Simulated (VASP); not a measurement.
CaHI, 6 atoms in the cell. The typed cell holds 6 atoms: a = 4.129 Å, b = 4.213 Å, c = 9.139 Å, α = 90.33°, β = 89.68°, γ = 90.42°. 

```yaml
Program: VASP 6.6.1
Task: single point
Functional: r2SCAN
Potentials_or_basis: VASP PAW PBE potentials, release 64 (Ca_sv, H, I)
Cutoff: 440 eV
k_mesh: 4 × 4 × 2
Occupations: fermi-dirac, width 0.1045 eV
Spin: no spin polarisation
Dipole_correction: no
Further_INCAR_settings: ALGO = Normal; EDIFF = 1e-06; NBANDS = 27
```

Potentials or basis: VASP PAW PBE potentials, release 64 (Ca_sv, H, I).

The run is started by

```bash
$ cat potpaw_PBE.64/Ca_sv/POTCAR potpaw_PBE.64/H/POTCAR potpaw_PBE.64/I/POTCAR > POTCAR
$ cp INCAR.step1 INCAR
$ mpirun -np 1 vasp_std > vasp.out
$ cp INCAR.step2 INCAR
$ mpirun -np 1 vasp_std > vasp.out
```

Hardware: 1 thread of Intel(R) Xeon(R) Processor (Emerald Rapids) (shared host).

**Question.** How long does it take, and how much memory?

**Answer.** It took 3.9 min on 1 thread of Intel(R) Xeon(R) Processor (Emerald Rapids), on a shared host, peak memory 0.27 GiB. Counts: k points 20.
